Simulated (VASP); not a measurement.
# Al32ZnH10C4O48 in VASP: single point with PBE+D3(BJ)

Aim: the single point of Al32ZnH10C4O48 with PBE+D3(BJ).

Program: VASP 6.6.1. These are calculated values, not measurements. Logs are shortened: lines on timing, memory, paths and dates and some standing lists are left out, and cuts for length are marked.

### 1 The cell of the first run

The cell holds a slab with vacuum, 95 atoms: a = 9.518 Å, b = 9.518 Å, c = 23.672 Å, α = 90.00°, β = 90.00°, γ = 120.00°.

### 2 Single point, PBE+D3(BJ)

INCAR reads:

```
SYSTEM = Al32ZnH10C4O48
PREC = Accurate
ENCUT = 520
EDIFF = 1E-6
ISMEAR = 0
SIGMA = 0.03
LREAL = Auto
LASPH = .TRUE.
NELM = 120
ALGO = Normal
ISIF = 2
LWAVE = .FALSE.
LCHARG = .FALSE.
GGA = PE
IVDW = 12
NBANDS = 264
GGA_COMPAT = .FALSE.
NELMDL = -8
```

KPOINTS reads:

```
Automatic mesh
0
G
  1 1 1
  0 0 0
```

POSCAR reads:

```
Al32ZnH10C4O48
1.0
    9.5180000000      0.0000000000      0.0000000000
   -4.7590000000      8.2428297932      0.0000000000
    0.0000000000      0.0000000000     23.6715122133
Al O Zn C H
32 48 1 4 10
Direct
    0.0000000000      0.0000000000      0.1970793700
    0.3321056428      0.1642282704      0.3808524140
    0.3296724830      0.1664521636      0.2692682627
    0.1627030580      0.3316633960      0.4192691899
   -0.0028953764     -0.0027838131      0.3698303180
    0.3333333300      0.1666666700      0.1056121800
    0.1666666700      0.3333333300      0.1764151000
    0.1641792591      0.3336390137      0.2881755971
    0.0000000000      0.5000000000      0.1970793700
    0.3386576242      0.6687750187      0.3810579687
    0.3344442418      0.6674449520      0.2692450037
    0.1683378310      0.8320192844      0.4252187866
    0.0016742211      0.5035848832      0.3708657046
    0.3333333300      0.6666666700      0.1056121800
    0.1666666700      0.8333333300      0.1764151000
    0.1687408185      0.8337517112      0.2890963802
    0.5000000000      0.0000000000      0.1970793700
    0.8304280818      0.1586123524      0.3817883022
    0.8308830021      0.1621165810      0.2696068905
    0.6719442425      0.3295543618      0.3961828569
    0.5032796341     -0.0056785889      0.3709711232
    0.8333333300      0.1666666700      0.1056121800
    0.6666666700      0.3333333300      0.1764151000
    0.6663697145      0.3337119294      0.2845832905
    0.5000000000      0.5000000000      0.1970793700
    0.8332159713      0.6701147570      0.3821370956
    0.8374757130      0.6699489622      0.2697441563
    0.6699160965      0.8421102713      0.4477169814
    0.4988545570      0.5020096973      0.3643971022
    0.8333333300      0.6666666700      0.1056121800
    0.6666666700      0.8333333300      0.1764151000
    0.6673430795      0.8328858265      0.2898601826
    0.1531200000      0.0000000000      0.1410136400
    0.0000000000      0.1531200000      0.1410136400
    0.3468800000      0.3468800000      0.1410136400
    0.4983085393      0.1747619459      0.3291836888
    0.3312527134      0.3215957758      0.3255681926
    0.1799508011      0.0125512620      0.3260997076
    0.3469879941      0.0070160684      0.4179384013
   -0.0116420451      0.3367023177      0.4177941608
    0.1626547842      0.1537368422      0.4180202787
    0.0101327130      0.3338497335      0.2347301827
    0.1644383535      0.1796344154      0.2334270123
    0.3191262975      0.4859469696      0.2334228714
    0.1531200000      0.5000000000      0.1410136400
    0.0000000000      0.6531200000      0.1410136400
    0.3468800000      0.8468800000      0.1410136400
    0.4867781659      0.6636047905      0.3245854322
    0.3345396661      0.8218938390      0.3263423966
    0.1776367156      0.5085937032      0.3280819912
    0.3487948107      0.5045224546      0.4188915851
   -0.0057803305      0.8385775703      0.4190121503
    0.1653198999      0.6529593772      0.4192315060
    0.0156579029      0.8354756250      0.2335002187
    0.1663954857      0.6790795440      0.2338118010
    0.3230329182      0.9886524778      0.2344517893
    0.6531200000      0.0000000000      0.1410136400
    0.5000000000      0.1531200000      0.1410136400
    0.8468800000      0.3468800000      0.1410136400
    0.9888994269      0.1683115479      0.3264613019
    0.8240943219      0.3258836984      0.3294394768
    0.6793802636      0.0131137281      0.3240446359
    0.8434158393      0.0002990707      0.4158546826
    0.4991468760      0.3424156095      0.4151007083
    0.6606491431      0.1510286955      0.4171763242
    0.5116520242      0.3328260483      0.2336470236
    0.6667917648      0.1803799599      0.2332731614
    0.8206292697      0.4878484553      0.2335116874
    0.6531200000      0.5000000000      0.1410136400
    0.5000000000      0.6531200000      0.1410136400
    0.8468800000      0.8468800000      0.1410136400
    0.9911799135      0.6684670765      0.3262824294
    0.8329501533      0.8178781825      0.3262089868
    0.6760157822      0.5058245834      0.3272593334
    0.8430548117      0.5079332371      0.4168485011
    0.4989046541      0.8358772934      0.4163547161
    0.6572990367      0.6554485908      0.4200389723
    0.5139118881      0.8341047186      0.2333292144
    0.6662603471      0.6775277678      0.2341877149
    0.8212727866      0.9852062503      0.2335709033
    0.5376777473      0.4951026019      0.4826683225
    0.4749943230      0.4089743889      0.5586610176
    0.3833100254      0.2227564401      0.5589311627
    0.6749714901      0.8521318386      0.5314525070
    0.7173764035      1.0230281373      0.5509634858
    0.4006139571      0.4563019967      0.5769780282
    0.5852690216      0.4579110908      0.5847060185
    0.2708651816      0.1717581542      0.5339936272
    0.3494643317      0.1733113981      0.6020532393
    0.4562423611      0.1740671044      0.5405265354
    0.7654845846      0.8218729921      0.5474602844
    0.5576719692      0.7611794878      0.5496388688
    0.8355564670      1.1160634091      0.5343330967
    0.7224745788      1.0348325379      0.5973805938
    0.6282516499      1.0553756088      0.5356199735
```

Potentials or basis: VASP PAW PBE potentials, release 64 (Al, O, Zn, C, H).

The run is started by

```bash
> cat potpaw_PBE.64/Al/POTCAR potpaw_PBE.64/O/POTCAR potpaw_PBE.64/Zn/POTCAR potpaw_PBE.64/C/POTCAR potpaw_PBE.64/H/POTCAR > POTCAR
> mpirun -np 1 vasp_gam > vasp.out
```

OUTCAR:

```text
SYSTEM = Al32ZnH10C4O48
   PREC = Accurate
   ENCUT = 520
   EDIFF = 1E-6
   ISMEAR = 0
   LREAL = Auto
   LASPH = .TRUE.
   NELM = 120
   ISIF = 2
   GGA = PE
   IVDW = 12
   NELMDL = -8
 IVDW          = 12

 ion  position               nearest neighbor table
   1  0.000  0.000  0.197-  80 1.85  43 1.85  54 1.86  71 1.97  34 1.97  33 1.97   7 2.79  31 2.79
                            15 2.79   3 3.21  27 3.22  19 3.23
   2  0.332  0.164  0.381-  41 1.80  39 1.80  64 1.83  38 1.94  36 1.96  37 1.99   3 2.64   5 2.77
                            29 2.81  21 2.82  20 2.82   4 2.92  12 2.93
   3  0.330  0.166  0.269-  43 1.85  56 1.85  66 1.86  38 1.97  37 1.98  36 2.11   2 2.64   8 2.78
                            16 2.78  24 2.80   1 3.21  25 3.24  17 3.26
   4  0.163  0.332  0.419-  40 1.68  41 1.69  51 1.71  18 2.88   2 2.92  10 2.92  13 2.97   5 2.99
                            29 3.06   8 3.10
   5  0.997  0.997  0.370-  63 1.84  52 1.90  41 1.91  73 1.94  60 1.96  38 1.97  26 2.71  18 2.72
                             2 2.77   4 2.99  12 3.07  28 3.27  32 3.31  16 3.36
   6  0.333  0.167  0.106-  35 1.85  33 1.85  58 1.85   7 3.22  15 3.22  23 3.22
   7  0.167  0.333  0.176-  35 1.85  34 1.85  45 1.85  44 1.98  43 1.98  42 2.03   8 2.65   1 2.79
                            25 2.79   9 2.79   6 3.22  14 3.22  22 3.22
   8  0.164  0.334  0.288-  60 1.86  50 1.86  37 1.87  42 1.94  44 1.95  43 1.96   7 2.65   3 2.78
                            19 2.78  11 2.79   4 3.10  29 3.30
   9  0.000  0.500  0.197-  42 1.86  55 1.86  68 1.86  59 1.97  46 1.97  45 1.97  15 2.79  23 2.79
                             7 2.79  27 3.24  11 3.24  19 3.27
  10  0.339  0.669  0.381-  76 1.77  53 1.82  51 1.85  48 1.96  49 1.96  50 1.98  11 2.65  21 2.69
                            29 2.72  13 2.79   4 2.92  12 2.94  28 3.15
  11  0.334  0.667  0.269-  78 1.86  55 1.86  44 1.86  48 1.97  49 2.00  50 2.05  10 2.65  16 2.78
                            32 2.79   8 2.79  17 3.23  25 3.23   9 3.24
  12  0.168  0.832  0.425-  39 1.69  52 1.70  53 1.70   2 2.93  10 2.94  26 2.95  13 3.00  21 3.05
                             5 3.07  16 3.22
  13  0.002  0.504  0.371-  75 1.88  53 1.88  40 1.89  72 1.93  50 1.94  61 1.95  26 2.77  20 2.78
                            10 2.79  18 2.86   4 2.97  12 3.00  16 3.34
  14  0.333  0.667  0.106-  47 1.85  45 1.85  70 1.85  15 3.22   7 3.22  31 3.22
  15  0.167  0.833  0.176-  47 1.85  46 1.85  33 1.85  54 1.98  55 2.00  56 2.02  16 2.67   9 2.79
[... 12 lines left out ...]
                             2 2.82  20 2.83  12 3.05  28 3.20  32 3.30
  22  0.833  0.167  0.106-  59 1.85  57 1.85  34 1.85  23 3.22  31 3.22   7 3.22
  23  0.667  0.333  0.176-  59 1.85  58 1.85  69 1.85  67 1.98  68 2.00  66 2.00  24 2.56  17 2.79
                             9 2.79  25 2.79  22 3.22  30 3.22   6 3.22
  24  0.666  0.334  0.285-  61 1.87  36 1.88  74 1.89  66 1.90  67 1.90  68 1.90  23 2.56  20 2.64
                            19 2.79  27 2.79   3 2.80  29 3.35
  25  0.500  0.500  0.197-  79 1.86  66 1.86  44 1.87  70 1.97  35 1.97  69 1.97  31 2.79   7 2.79
                            23 2.79  11 3.23   3 3.24  27 3.27
  26  0.833  0.670  0.382-  75 1.79  52 1.80  77 1.84  73 1.93  74 2.01  72 2.01  27 2.66   5 2.71
                            13 2.77  29 2.79  20 2.83  12 2.95  28 3.17
  27  0.837  0.670  0.270-  54 1.85  79 1.87  68 1.87  73 1.96  72 1.99  74 2.06  26 2.66  16 2.77
                            32 2.79  24 2.79   1 3.22   9 3.24  25 3.27
  28  0.670  0.842  0.448-  63 1.75  76 1.76  77 1.84  84 1.98  81 3.00  18 3.04  10 3.15  26 3.17
                            21 3.20   5 3.27
  29  0.499  0.502  0.364-  48 1.86  74 1.89  37 1.90  51 1.93  64 1.94  77 1.98  10 2.72  26 2.79
                             2 2.81  81 2.83  20 2.95   4 3.06  32 3.25   8 3.30  24 3.35
  30  0.833  0.667  0.106-  71 1.85  69 1.85  46 1.85  31 3.22  23 3.22  15 3.22
  31  0.667  0.833  0.176-  71 1.85  70 1.85  57 1.85  78 1.98  80 1.99  79 2.02  32 2.69  25 2.79
                             1 2.79  17 2.79  30 3.22  22 3.22  14 3.22
  32  0.667  0.833  0.290-  62 1.85  48 1.86  73 1.86  80 1.97  79 1.98  78 1.99  31 2.69  19 2.76
                            27 2.79  11 2.79  29 3.25  21 3.30   5 3.31
  33  0.153  0.000  0.141-   6 1.85  15 1.85   1 1.97
  34  0.000  0.153  0.141-   7 1.85  22 1.85   1 1.97
  35  0.347  0.347  0.141-   6 1.85   7 1.85  25 1.97
  36  0.498  0.175  0.329-  24 1.88   2 1.96  21 2.00   3 2.11  20 2.23
  37  0.331  0.322  0.326-   8 1.87  29 1.90   3 1.98   2 1.99
  38  0.180  0.013  0.326-  16 1.87   2 1.94   5 1.97   3 1.97
[... 359 lines left out ...]
   NSW    =      0    number of steps for IOM
   IBRION =     -1    ionic relax: 0-MD 1-quasi-New 2-CG
   NFREE  =      0    steps in history (QN), initial steepest desc. (CG)
   ISIF   =      2    stress and relaxation
   ISYM   =      2    0-nonsym 1-usesym 2-fastsym
   POTIM  = 0.5000    time-step for ionic-motion
   TEBEG  =    0.0;   TEEND  =   0.0 temperature during run
   PSTRESS=    0.0 pullay stress
   NELECT =     422.0000    total number of electrons
   NUPDOWN=      -1.0000    fix difference up-down
   EMIN   =  10.00;   EMAX   =-10.00  energy-range for DOS
   EFERMI =   0.00;   METHOD = LEGACY
   ISMEAR =     0;   SIGMA  =   0.03  broadening in eV -4-tet -1-fermi 0-gaus
   EFERMI_NEDOS =   21; number of points for ismear=-14 and -15
   IALGO  =     38    algorithm
   IMIX   =      4    mixing-type and parameters
     AMIX     =   0.40;   BMIX     =  1.00
     AMIX_MAG =   1.60;   BMIX_MAG =  1.00
  volume/ion in A,a.u.               =      19.55       131.92
  Fermi-wavevector in a.u.,A,eV,Ry     =   0.998994  1.887825 13.578470  0.997989
  Thomas-Fermi vector in A             =   2.131255
   LORBIT       =      0    0 simple, 1 ext, 2 COOP (PROOUT), +10 PAW based schemes
   GGA     = PE    functional components
   LHFCALC =     F    Hartree Fock is set to
   AEXX    =    0.0000 exact exchange contribution
   IVDW    =    12    specifies the selected vdW correction
   LEPSILON=     F    determine dielectric tensor
   LRPA    =     F    only Hartree local field effects (RPA)
 non-spin polarized calculation
 Gauss-broadening in eV      SIGMA  =   0.03
  energy-cutoff  :      520.00
  volume of cell :     1857.15
 maximum number of plane-waves:     25002
 NGX is ok and might be reduce to    70
   NGX = 35   NGY = 35   NGZ = 89

 number of electron     421.9999947 magnetization

 Free energy of the ion-electron system (eV)
  ---------------------------------------------------
  ext. energy  EPLUGINS =         0.00000000
  ---------------------------------------------------
  free energy    TOTEN  =      -647.36212921 eV

  energy without entropy =     -647.36205308  energy(sigma->0) =     -647.36209115

 E-fermi :   0.0647     XC(G=0):  -5.6429

 val. band max:       -0.0093763764   @ k =   0.0000   0.0000   0.0000
 cond. band min:       0.1387796129   @ k =   0.0000   0.0000   0.0000
 fundamental gap:      0.1481559893
 Fermi energy:         0.0647016179

 k-point     1 :       0.0000    0.0000    0.0000
  band No.  band energies     occupation
      1     -20.1255      2.00000
      2     -19.4551      2.00000
      3     -19.3300      2.00000
      4     -19.1862      2.00000
      5     -19.1343      2.00000
      6     -19.0392      2.00000
[... 215 lines left out ...]
    222       4.8326      0.00000
    223       5.3235      0.00000
 [bands above 223 left out]

------------------------ aborting loop because EDIFF is reached ----------------------------------------

 Edisp (eV)  -15.48175

 E8    (eV) :    -5.9399

  FORCE on cell =-STRESS in cart. coord.  units (eV):
  Direction    XX          YY          ZZ          XY          YZ          ZX
  --------------------------------------------------------------------------------------
  -------------------------------------------------------------------------------------
  Total      25.36204    27.44124   -35.77859    -0.71876    -0.05914    -0.02029
  in kB      21.87997    23.67371   -30.86638    -0.62007    -0.05102    -0.01751
  external pressure =        4.90 kB  Pullay stress =        0.00 kB

 VOLUME and BASIS-vectors are now :
 -----------------------------------------------------------------------------
  energy-cutoff  :      520.00
  volume of cell :     1857.15
      direct lattice vectors                 reciprocal lattice vectors
     9.518000000  0.000000000  0.000000000     0.105064089  0.060658780  0.000000000
    -4.759000000  8.242829793  0.000000000     0.000000000  0.121317560  0.000000000
     0.000000000  0.000000000 23.671512213     0.000000000  0.000000000  0.042244872

 POSITION                                       TOTAL-FORCE (eV/Angst)
 -----------------------------------------------------------------------------------
      0.00000      0.00000      4.66517        -0.003386     -0.061079     -1.933647
      2.37942      1.35371      9.01535         0.002433     -0.003190      0.017886
      2.34568      1.37204      6.37399        -0.001185     -0.000054     -0.011003
     -0.02978      2.73384      9.92474         0.001503      0.008748      0.033037
      4.74469      8.21988      8.75444         0.002635     -0.003161      0.006734
      2.37950      1.37380      2.50000        -0.002592     -0.000286      6.446728
[... 87 lines left out ...]
      6.71074      0.28712     14.14090         0.000094      0.000808      0.024024
      5.71617      0.45645     12.67893        -0.019751      0.006366     -0.006628
 -----------------------------------------------------------------------------------
    total drift:                               -0.013817      0.005795     -0.059347

  FREE ENERGIE OF THE ION-ELECTRON SYSTEM (eV)
  ---------------------------------------------------
  free  energy   TOTEN  =      -662.8438790631 eV

  energy  without entropy=     -662.8438029319  energy(sigma->0) =     -662.84384100
```

Wall time 53 min (1 thread of Intel Xeon 8259CL, shared host); peak memory 1.8 GiB.

Results:

```
Free energy                : -662.8439 eV
Largest force              : 6.458 eV/Å
Dispersion energy per atom : -0.163 eV
```

Forces on the atoms (eV/Å):
```
Al  -0.003 -0.061 -1.934
Al   0.002 -0.003  0.018
Al  -0.001  0.000 -0.011
Al   0.002  0.009  0.033
Al   0.003 -0.003  0.007
Al  -0.003  0.000  6.447
Al  -0.009  0.003 -0.791
Al   0.001 -0.001 -0.006
Al   0.036  0.048 -1.867
Al   0.005 -0.008  0.014
Al   0.001  0.000 -0.008
Al   0.007 -0.001  0.039
Al   0.006  0.003  0.011
Al   0.009  0.004  6.452
Al   0.003 -0.005 -0.655
Al   0.001  0.002 -0.006
Al   0.033 -0.094 -1.869
Al   0.003  0.000  0.013
Al  -0.001 -0.001 -0.013
Al  -0.007 -0.004  0.023
Al  -0.002 -0.008  0.009
Al  -0.001 -0.008  6.458
Al   0.014  0.018 -1.327
Al   0.000  0.001 -0.007
Al  -0.075  0.126 -1.895
Al  -0.013  0.021  0.006
Al   0.004  0.001 -0.013
Al  -0.003  0.002  0.028
Al  -0.012  0.009 -0.002
Al  -0.005  0.009  6.457
Al   0.012 -0.035 -0.525
Al  -0.001 -0.001  0.000
O    1.903  0.570 -1.263
O   -1.432  1.386 -1.261
O   -0.445 -1.893 -1.258
O    0.000  0.001  0.000
O    0.005 -0.002  0.006
O   -0.004  0.004  0.004
O    0.014  0.015 -0.022
O   -0.035  0.000 -0.022
O    0.015 -0.029 -0.019
O    0.001  0.000  0.003
O   -0.005  0.001  0.002
O   -0.003 -0.003  0.004
O    1.828  0.498 -1.211
O   -1.394  1.329 -1.249
O   -0.492 -1.865 -1.235
O   -0.005  0.000  0.002
O    0.002 -0.003  0.003
O   -0.001  0.006  0.003
O    0.015  0.018 -0.022
O   -0.023  0.001 -0.022
O    0.012 -0.022 -0.017
O    0.004  0.002  0.003
O   -0.001 -0.001  0.005
O    0.000 -0.003  0.002
O    1.868  0.583 -1.286
O   -1.399  1.352 -1.240
O   -0.464 -1.865 -1.239
O   -0.003 -0.002  0.006
O    0.003 -0.002  0.000
O   -0.003  0.006  0.006
O   -0.002 -0.014 -0.007
O   -0.007 -0.014 -0.040
O    0.007 -0.014 -0.007
O   -0.001  0.001  0.003
O    0.000 -0.001  0.003
O    0.003  0.003  0.004
O    1.858  0.500 -1.229
O   -1.392  1.320 -1.261
O   -0.445 -1.921 -1.296
O   -0.002 -0.005  0.005
O    0.001  0.003  0.002
O    0.002  0.002 -0.003
O    0.006  0.018 -0.006
O    0.018  0.002 -0.001
O    0.001  0.037 -0.039
O    0.000  0.004  0.002
O    0.001 -0.002  0.003
O    0.001 -0.002  0.001
Zn  -0.009 -0.011  0.049
C   -0.001 -0.001  0.034
C    0.002 -0.003 -0.015
C   -0.001  0.000 -0.016
C   -0.003  0.001 -0.002
H   -0.015  0.008  0.006
H    0.013  0.008  0.009
H   -0.010 -0.007 -0.007
H   -0.002 -0.009  0.022
H    0.011 -0.007 -0.004
H    0.023 -0.007  0.005
H   -0.016 -0.020  0.005
H    0.014  0.017 -0.007
H    0.000  0.001  0.024
H   -0.020  0.006 -0.007
```

Caveat: the k points lie up to 0.76 Å⁻¹ apart; there is no dipole correction, which matters where the two faces differ.
